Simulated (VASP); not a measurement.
# LiH (R-3m) in VASP: single point with HSE06

Aim: the single point of LiH with HSE06.

Program: VASP 6.6.1. These are calculated values, not measurements. Logs are shortened: lines on timing, memory, paths and dates and some standing lists are left out, and cuts for length are marked.

## Step 1: The cell of the first run

Symmetry: R-3m, No. 166, trigonal system. Conventional cell: a = 2.905 Å, b = 2.905 Å, c = 6.931 Å, α = 90.00°, β = 90.00°, γ = 120.00°. Within 2.7 Å of Li (site symmetry -3m) lie 6 H at 2.04 Å. H (site symmetry -3m) has 6 Li at 2.04 Å within 2.7 Å.

## Step 2: Single point, HSE06 (epitaxial 111 strain +2.5%)

The input, POSCAR:

```
LiH
1.0
   -0.0354647979      2.0184061121      2.0184061121
    2.0184061121     -0.0354647979      2.0184061121
    2.0184061121      2.0184061121     -0.0354647979
Li H
1 1
Direct
    0.0000000000      0.0000000000      0.0000000000
    0.5000000000      0.5000000000      0.5000000000
```

The input, INCAR.step1:

```
  PREC = Accurate
  ENCUT = 520
  EDIFF = 1E-5
  ISMEAR = 0
  SIGMA = 0.01
  LREAL = False
  LASPH = True
  NELM = 80
  ALGO = Normal
  ISIF = 2
  LWAVE = True
  NBANDS = 9
  GGA = PE
```

The input, INCAR.step2:

```
  PREC = Accurate
  ENCUT = 520
  EDIFF = 1E-7
  ISMEAR = 0
  SIGMA = 0.01
  LREAL = False
  LASPH = True
  NELM = 80
  ALGO = Normal
  ISIF = 2
  LWAVE = False
  LCHARG = True
  GGA = PE
  LHFCALC = True
  HFSCREEN = 0.2079
  PRECFOCK = Normal
  LELF = True
  LVHAR = True
  NBANDS = 9
  ISTART = 1
```

The input, KPOINTS:

```
regular mesh
0
Gamma
  8 8 8
```

Potentials or basis: VASP PAW PBE potentials, release 64 (Li_sv, H).

Run with:

```
cat potpaw_PBE.64/Li_sv/POTCAR potpaw_PBE.64/H/POTCAR > POTCAR
cp INCAR.step1 INCAR
mpirun -np 1 vasp_std > vasp.out
cp INCAR.step2 INCAR
mpirun -np 1 vasp_std > vasp.out
```

OUTCAR:

```text
PREC = Accurate
   ENCUT = 520
   EDIFF = 1E-7
   ISMEAR = 0
   LREAL = False
   LASPH = True
   NELM = 80
   ISIF = 2
   GGA = PE
   LHFCALC = True
   HFSCREEN = 0.2079
   PRECFOCK = Normal
   ISTART = 1

 ion  position               nearest neighbor table
   1  0.000  0.000  0.000-
   2  0.500  0.500  0.500-

  LATTYP: Found a trigonal (rhomboedric) cell.
 ALAT       =     2.8546776033
 COS(alpha) =     0.4823548466

  Lattice vectors:

 A1 = (  -0.0354647979,   2.0184061121,   2.0184061121)
 A2 = (   2.0184061121,  -0.0354647979,   2.0184061121)
 A3 = (   2.0184061121,   2.0184061121,  -0.0354647979)

Analysis of symmetry for initial positions (statically):
=====================================================================
 Subroutine PRICEL returns:
 Original cell was already a primitive cell.

 Routine SETGRP: Setting up the symmetry group for a
 trigonal (rhombohedral) supercell.

 Subroutine GETGRP returns: Found 12 space group operations
 (whereof 12 operations were pure point group operations)
 out of a pool of 12 trial point group operations.

The static configuration has the point symmetry D_3d.

Analysis of symmetry for dynamics (positions and initial velocities):
=====================================================================
 Subroutine PRICEL returns:
 Original cell was already a primitive cell.

 Routine SETGRP: Setting up the symmetry group for a
 trigonal (rhombohedral) supercell.

 Subroutine GETGRP returns: Found 12 space group operations
 (whereof 12 operations were pure point group operations)
 out of a pool of 12 trial point group operations.

The dynamic configuration has the point symmetry D_3d.

 Subroutine INISYM returns: Found 12 space group operations
 (whereof 12 operations are pure point group operations),
 and found     1 'primitive' translations

----------------------------------------------------------------------------------------

                                     Primitive cell

  volume of cell :      16.8792

  direct lattice vectors                    reciprocal lattice vectors
    -0.035464798  2.018406112  2.018406112    -0.241285073  0.245600444  0.245600444
     2.018406112 -0.035464798  2.018406112     0.245600444 -0.241285073  0.245600444
     2.018406112  2.018406112 -0.035464798     0.245600444  0.245600444 -0.241285073
[... 96 lines left out ...]
   NUPDOWN=      -1.0000    fix difference up-down
   EMIN   =  10.00;   EMAX   =-10.00  energy-range for DOS
   EFERMI =   0.00;   METHOD = LEGACY
   ISMEAR =     0;   SIGMA  =   0.01  broadening in eV -4-tet -1-fermi 0-gaus
   EFERMI_NEDOS =   21; number of points for ismear=-14 and -15
   IALGO  =     38    algorithm
   IMIX   =      1    mixing-type and parameters
     AMIX     =   0.40;   BMIX     =  1.00
     AMIX_MAG =   1.60;   BMIX_MAG =  1.00
  volume/ion in A,a.u.               =       8.44        56.95
  Fermi-wavevector in a.u.,A,eV,Ry     =   1.013081  1.914445 13.964097  1.026332
  Thomas-Fermi vector in A             =   2.146228
   LORBIT       =      0    0 simple, 1 ext, 2 COOP (PROOUT), +10 PAW based schemes
   GGA     = PE    functional components
   LHFCALC =     T    Hartree Fock is set to
   PRECFOCK=normal    Normal, Fast or Accurate (Low or Medium for compatibility)
   ENCUT4O =  -1.0   cutoff for four orbital integrals eV
   NKREDX  =     1    reduce k-point grid by
   NKREDY  =     1    reduce k-point grid by
   NKREDZ  =     1    reduce k-point grid by
   AEXX    =    0.2500 exact exchange contribution
   HFSCREEN=    0.2079 screening length (either q_TF or 0.3 A-1)
   HFSCREENC=   0.2079 screening length for correlation (either q_TF or 0.3 A-1)
   ENCUTFOCK=  -1.0 apply spherical cutoff to Coloumb kernel
   IVDW    =     0    specifies the selected vdW correction
   LEPSILON=     F    determine dielectric tensor
   LRPA    =     F    only Hartree local field effects (RPA)
 non-spin polarized calculation
 Gauss-broadening in eV      SIGMA  =   0.01
  energy-cutoff  :      520.00
  volume of cell :       16.88
 maximum number of plane-waves:       468
 NGX is ok and might be reduce to    24

 number of electron       4.0000000 magnetization

 Free energy of the ion-electron system (eV)
  ---------------------------------------------------
  ext. energy  EPLUGINS =         0.00000000
  ---------------------------------------------------
  free energy    TOTEN  =        -6.77782402 eV

  energy without entropy =       -6.77782402  energy(sigma->0) =       -6.77782402

 E-fermi :  -0.5712     XC(G=0):  -7.0063

 val. band max:       -0.8069272814   @ k =   0.5000   0.5000   0.0000
 cond. band min:       3.1869339882   @ k =   0.5000   0.5000   0.0000
 fundamental gap:      3.9938612696
 Fermi energy:        -0.5711555053

 k-point     1 :       0.0000    0.0000    0.0000
  band No.  band energies     occupation
      1     -48.1493      2.00000
      2      -6.6839      2.00000
      3      16.4844      0.00000
      4      17.9197      0.00000
      5      17.9197      0.00000
      6      18.6102      0.00000
      7      22.3739      0.00000
      8      22.3739      0.00000
      9      23.3330      0.00000
[... 265 lines left out ...]
 k-point    24 :       0.3750    0.1250    0.1250
  band No.  band energies     occupation
      1     -48.1186      2.00000
      2      -4.7840      2.00000
      3       8.6347      0.00000
      4      12.4592      0.00000
      5      16.2064      0.00000
      6      17.6089      0.00000
      7      20.9441      0.00000
      8      23.7241      0.00000
      9      25.3649      0.00000

 [... further k-points ...]

------------------------ aborting loop because EDIFF is reached ----------------------------------------

  FORCE on cell =-STRESS in cart. coord.  units (eV):
  Direction    XX          YY          ZZ          XY          YZ          ZX
  --------------------------------------------------------------------------------------
  -------------------------------------------------------------------------------------
  Total       -0.2378206     -0.2378206     -0.2378206      0.0849232      0.0849232      0.0849232
  in kB      -22.5739495    -22.5739495    -22.5739495      8.0609115      8.0609115      8.0609115
  external PRESSURE =     -22.5739495 kB  Pullay stress =       0.0000000 kB

 VOLUME and BASIS-vectors are now :
 -----------------------------------------------------------------------------
  energy-cutoff  :      520.00
  volume of cell :       16.88
      direct lattice vectors                 reciprocal lattice vectors
    -0.035464798  2.018406112  2.018406112    -0.241285073  0.245600444  0.245600444
     2.018406112 -0.035464798  2.018406112     0.245600444 -0.241285073  0.245600444
     2.018406112  2.018406112 -0.035464798     0.245600444  0.245600444 -0.241285073

 POSITION                                       TOTAL-FORCE (eV/Angst)
 -----------------------------------------------------------------------------------
      0.00000      0.00000      0.00000         0.000000     -0.000000     -0.000000
      2.00067      2.00067      2.00067        -0.000000      0.000000      0.000000
 -----------------------------------------------------------------------------------
    total drift:                                0.000000      0.000000      0.000000

  FREE ENERGIE OF THE ION-ELECTRON SYSTEM (eV)
  ---------------------------------------------------
  free  energy   TOTEN  =        -6.7778240236 eV

  energy  without entropy=       -6.7778240236  energy(sigma->0) =       -6.77782402
```

OSZICAR.step1:

```text
N       E                     dE             d eps       ncg     rms          rms(c)
DAV:   1    -0.114893019743E+01   -0.11489E+01   -0.13788E+03  1170   0.402E+02
DAV:   2    -0.627954493180E+01   -0.51306E+01   -0.51000E+01  1689   0.568E+01
DAV:   3    -0.636074583147E+01   -0.81201E-01   -0.81162E-01  1501   0.579E+00
DAV:   4    -0.636095815375E+01   -0.21232E-03   -0.21228E-03  1572   0.289E-01
DAV:   5    -0.636095920458E+01   -0.10508E-05   -0.10508E-05  1429   0.150E-02    0.285E+00
DAV:   6    -0.617864070099E+01    0.18232E+00   -0.15285E-01  1313   0.119E+00    0.142E+00
DAV:   7    -0.611884596520E+01    0.59795E-01   -0.19370E-01  1357   0.152E+00    0.220E-01
DAV:   8    -0.612074210424E+01   -0.18961E-02   -0.45912E-03  1399   0.436E-01    0.442E-02
DAV:   9    -0.612070208539E+01    0.40019E-04   -0.16758E-04  1502   0.477E-02    0.731E-03
DAV:  10    -0.612070166350E+01    0.42190E-06   -0.70306E-06  1168   0.189E-02
   1 F= -.61207017E+01 E0= -.61207017E+01  d E =0.000000E+00
```

It took 7 min on 1 thread of AMD EPYC 9R45 (Zen 5), shared host; peak memory 0.21 GiB.

What came out:

- Free energy: -6.7778 eV
- Band gap on the k mesh: 3.99 eV

Caveat: the cell differs from its parent crystal (epitaxial 111 strain +2.5%); the cutoff is under 1.25 times the usual one of these potentials, so pressure, stress and relaxed cells hold a basis-set (Pulay) error; the PAW data sets were made with another functional, which shifts forces and pressure a little.
